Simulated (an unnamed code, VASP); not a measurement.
One calculation of TaW2N4, two programs

```xyz
7
Lattice="-2.1872 2.1872 4.7067 2.1872 -2.1872 4.7067 2.1872 2.1872 -4.7067" Properties=species:S:1:pos:R:3 pbc="T T T"
Ta    0.0000    0.0000    0.0000
W     2.1872    0.0000    2.3533
W     0.0000    2.1872    2.3533
N     0.0000    0.0000    7.1845
N     0.0000    0.0000    2.2288
N     2.1872    0.0000    0.0000
N     0.0000    2.1872    0.0000
```

Change from the starting cell: species swapped into the Li2MnF4 type (I4/mmm, No. 139).

Alike in both runs: task relaxation of cell and atoms; functional PBE; k mesh 4 × 4 × 4; occupations gaussian, width 0.15 eV; no spin polarisation.

```csv
,VASP,unnamed code
version,VASP 6.6.1,unnamed code
potentials or method,"VASP PAW PBE potentials, release 64 (Ta_pv, W_sv, N), cutoff 600 eV","scalar-relativistic, plane waves, PAW"
valence electrons in the cell,59,61
```

```csv
,VASP,unnamed code,unnamed code less VASP
"gap on the k mesh at the Fermi level, each at its own relaxed structure (eV)",none,none,-
relaxed volume (Å³/atom),10.81,10.80,-0.010
relaxed cell length with the largest relative difference (Å),5.157,5.159,+0.0023
```

A gap of «none» marks a metal or a gap that the smearing closes. VASP's potentials hold 59 valence electrons a cell and the unnamed code's 61, so a difference there can come from the potentials and not from the codes.

The k mesh is coarse, so the values compare programs but aren't converged. Neither program's run includes spin-orbit coupling. Noted on VASP's run: the volume moved by over 15 %.

Run times:

- unnamed code: 19 s of wall time on 1 thread of an Intel Xeon Platinum 8259CL (Skylake/Cascade Lake), started by `dft run input.yaml --threads 1 --pin off --max-ram 2560MiB --backend cpu --events-out ev --progress --plain --runs-dir out`.

Each run was timed once on a shared host, so it is rough. The unnamed code's time covers its whole relaxation, of 6 steps. The unnamed code was a development build.
